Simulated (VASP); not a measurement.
# HBr (I4/mmm) in VASP: further runs, part 2 of 2

VASP 6.6.1.

## 3. Single point, PBEsol (biaxial strain in the a-b plane: -3.0 %)

Contents of INCAR:

```
SYSTEM = HBr
PREC = Accurate
ENCUT = 520
EDIFF = 1E-7
ISMEAR = 0
SIGMA = 0.02
LREAL = .False.
LASPH = .True.
NELM = 80
ALGO = Normal
ISIF = 2
LWAVE = .False.
LCHARG = .True.
GGA = PS
LELF = .True.
LVHAR = .True.
NBANDS = 16
```

Contents of KPOINTS:

```
regular mesh
0
Gamma
  6 6 8
  0 0 0
```

Contents of POSCAR:

```
HBr
1.0
    5.2825354471      0.0000000000      0.0000000000
    0.0000000000      5.2825354471      0.0000000000
    0.0000000000      0.0000000000      3.4024642323
H Br
2 2
Direct
    0.0000000000      0.0000000000      0.0000000000
    0.5000000000      0.5000000000      0.5000000000
    0.0000000000      0.0000000000      0.5000000000
    0.5000000000      0.5000000000      0.0000000000
```

Potentials or basis: VASP PAW PBE potentials, release 64 (H, Br).

The run is started by

```sh
cat potpaw_PBE.64/H/POTCAR potpaw_PBE.64/Br/POTCAR > POTCAR
mpirun -np 1 vasp_std > vasp.out
```

OUTCAR:

```text
SYSTEM = HBr
   PREC = Accurate
   ENCUT = 520
   EDIFF = 1E-7
   ISMEAR = 0
   LREAL = .False.
   LASPH = .True.
   NELM = 80
   ISIF = 2
   GGA = PS

 ion  position               nearest neighbor table
   1  0.000  0.000  0.000-   3 1.70   3 1.70
   2  0.500  0.500  0.500-   4 1.70   4 1.70
   3  0.000  0.000  0.500-   1 1.70   1 1.70
   4  0.500  0.500  0.000-   2 1.70   2 1.70

  LATTYP: Found a simple tetragonal cell.
 ALAT       =     5.2825354471
 C/A-ratio  =     0.6440968104

  Lattice vectors:
[... 670 lines left out ...]
  Direction    XX          YY          ZZ          XY          YZ          ZX
  --------------------------------------------------------------------------------------
  -------------------------------------------------------------------------------------
  Total        0.0597574      0.0597574     -2.1167969      0.0000000      0.0000000      0.0000000
  in kB        1.0083792      1.0083792    -35.7199928      0.0000000      0.0000000      0.0000000
  external PRESSURE =     -11.2344114 kB  Pullay stress =       0.0000000 kB

 VOLUME and BASIS-vectors are now :
 -----------------------------------------------------------------------------
  energy-cutoff  :      520.00
  volume of cell :       94.95
      direct lattice vectors                 reciprocal lattice vectors
     5.282535447  0.000000000  0.000000000     0.189303036  0.000000000  0.000000000
     0.000000000  5.282535447  0.000000000     0.000000000  0.189303036  0.000000000
     0.000000000  0.000000000  3.402464232     0.000000000  0.000000000  0.293904633

 POSITION                                       TOTAL-FORCE (eV/Angst)
 -----------------------------------------------------------------------------------
      0.00000      0.00000      0.00000         0.000000      0.000000      0.000000
      2.64127      2.64127      1.70123         0.000000      0.000000      0.000000
      0.00000      0.00000      1.70123         0.000000      0.000000      0.000000
      2.64127      2.64127      0.00000        -0.000000     -0.000000     -0.000000
 -----------------------------------------------------------------------------------
    total drift:                                0.000000     -0.000000     -0.000000

  FREE ENERGIE OF THE ION-ELECTRON SYSTEM (eV)
  ---------------------------------------------------
  free  energy   TOTEN  =       -10.0762250901 eV

  energy  without entropy=      -10.0762250901  energy(sigma->0) =      -10.07622509
```

stdout:

```text
POSCAR found type information on POSCAR H Br
 POSCAR found :  2 types and       4 ions
 scaLAPACK will be used
 -----------------------------------------------------------------------------
|                                                                             |
|                                                                             |
|     You enforced a specific xc type in the INCAR file but a different       |
|     I HOPE YOU KNOW WHAT YOU ARE DOING!                                     |
|                                                                             |
 -----------------------------------------------------------------------------

 LDA part: xc-table for (Slater+PW92), standard interpolation
 POSCAR, INCAR and KPOINTS ok, starting setup
 FFT: planning ... GRIDC
 FFT: planning ... GRID_SOFT
 FFT: planning ... GRID
 WAVECAR not read
 entering main loop
```

Wall time 24 s (1 thread of Intel Xeon 6975P-C (Granite Rapids), shared host); peak memory 0.23 GiB.

Results:

* Free energy: -10.0762 eV
* Pressure: -1.1 GPa
* Band gap on the k mesh: 1.09 eV

Levels at points of the mesh, in eV from the valence-band top:
| k point | band 4 | band 5 | band 6 | band 7 | band 8 | band 9 | band 10 | band 11 | band 12 | band 13 |
| --- | --- | --- | --- | --- | --- | --- | --- | --- | --- | --- |
| (0.00, 0.00, 0.00) | -1.54 | -0.76 | -0.49 | -0.24 | -0.24 | 1.09 | 1.45 | 5.99 | 7.20 | 9.62 |
| (0.50, 0.00, 0.00) | -1.14 | -0.96 | -0.96 | -0.62 | -0.62 | 1.28 | 1.28 | 8.26 | 8.26 | 11.17 |
| (0.50, 0.50, 0.00) | -1.93 | -0.62 | -0.62 | -0.08 | -0.08 | 1.28 | 1.28 | 8.78 | 8.78 | 10.26 |
| (0.00, 0.00, 0.50) | -6.93 | -0.27 | -0.27 | -0.27 | -0.27 | 8.98 | 8.98 | 8.98 | 8.98 | 9.12 |
| (0.50, 0.00, 0.50) | -6.94 | -0.34 | -0.34 | -0.25 | -0.25 | 7.26 | 7.26 | 8.30 | 8.30 | 11.74 |
| (0.50, 0.50, 0.50) | -6.92 | -0.42 | -0.42 | -0.42 | -0.42 | 8.41 | 8.41 | 8.41 | 8.41 | 11.38 |

Caveat: the cell differs from its parent crystal (biaxial strain in the a-b plane: -3.0 %); the PAW data sets were made with another functional, which shifts forces and pressure a little.

## 4. Single point, PBEsol (biaxial strain in the a-b plane: -1.5 %, then relaxed in part)

Contents of INCAR:

```
PREC = Accurate
ENCUT = 520
EDIFF = 1E-7
ISMEAR = 0
SIGMA = 0.02
LREAL = F
LASPH = T
NELM = 100
ALGO = Normal
ISIF = 2
LWAVE = F
LCHARG = F
GGA = PS
NBANDS = 16
```

Contents of KPOINTS:

```
Automatic mesh
0
Gamma
  6 6 8
```

Contents of POSCAR:

```
HBr
1.0
    5.3642241396      0.0000000000      0.0000000000
    0.0000000000      5.3642241396      0.0000000000
    0.0000000000      0.0000000000      3.3440171223
H Br
2 2
Direct
    0.0000000000      0.0000000000      0.0000000000
    0.5000000000      0.5000000000      0.5000000000
    0.0000000000      0.0000000000      0.5000000000
    0.5000000000      0.5000000000      0.0000000000
```

The run is started by

```sh
cat potpaw_PBE.64/H/POTCAR potpaw_PBE.64/Br/POTCAR > POTCAR
mpirun -np 1 vasp_std > vasp.out
```

It took 23 s on 1 thread of Intel Xeon 6975P-C (Granite Rapids), shared host; peak memory 0.23 GiB.

Results (log left out):

| Item | Value |
| --- | --- |
| Free energy | -10.0963 eV |
| Pressure | 0.0 GPa |
| Band gap on the k mesh | 1.35 eV |

Levels at points of the mesh, in eV from the valence-band top:
| k point | band 5 | band 6 | band 7 | band 8 | band 9 | band 10 | band 11 | band 12 |
| --- | --- | --- | --- | --- | --- | --- | --- | --- |
| (0.00, 0.00, 0.00) | -0.59 | -0.35 | -0.29 | -0.29 | 1.35 | 1.66 | 5.95 | 7.25 |
| (0.50, 0.00, 0.00) | -0.96 | -0.96 | -0.47 | -0.47 | 1.51 | 1.51 | 8.20 | 8.20 |
| (0.50, 0.50, 0.00) | -0.47 | -0.47 | -0.13 | -0.13 | 1.52 | 1.52 | 8.66 | 8.66 |
| (0.00, 0.00, 0.50) | -0.20 | -0.20 | -0.20 | -0.20 | 8.95 | 8.95 | 8.95 | 8.95 |
| (0.50, 0.00, 0.50) | -0.27 | -0.27 | -0.18 | -0.18 | 7.36 | 7.36 | 8.33 | 8.33 |
| (0.50, 0.50, 0.50) | -0.33 | -0.33 | -0.33 | -0.33 | 8.40 | 8.40 | 8.40 | 8.40 |

Caveat: the cell differs from its parent crystal (biaxial strain in the a-b plane: -1.5 %, then relaxed in part); the PAW data sets were made with another functional, which shifts forces and pressure a little. A k mesh can miss the band edges.

## 5. Summary

```csv
cell,gap on the mesh (eV),pressure (GPa)
"a = 5.283, b = 5.283, c = 3.344 Å, 4 atoms",1.28,0.1
"a = 5.283, b = 5.283, c = 3.402 Å, 4 atoms",1.09,-1.1
"a = 5.364, b = 5.364, c = 3.344 Å, 4 atoms",1.35,0.0
```

Alike in all rows: task single point; level PBEsol; potentials or basis VASP PAW PBE potentials, release 64 (H, Br); no spin polarisation; k mesh 6 × 6 × 8; cutoff (eV) 520; smearing gaussian 0.02 eV.

Caveats: the PAW data sets were made with another functional, which shifts forces and pressure a little.

Total energies depend on the potentials used, so only differences within one code and one set of settings carry meaning.
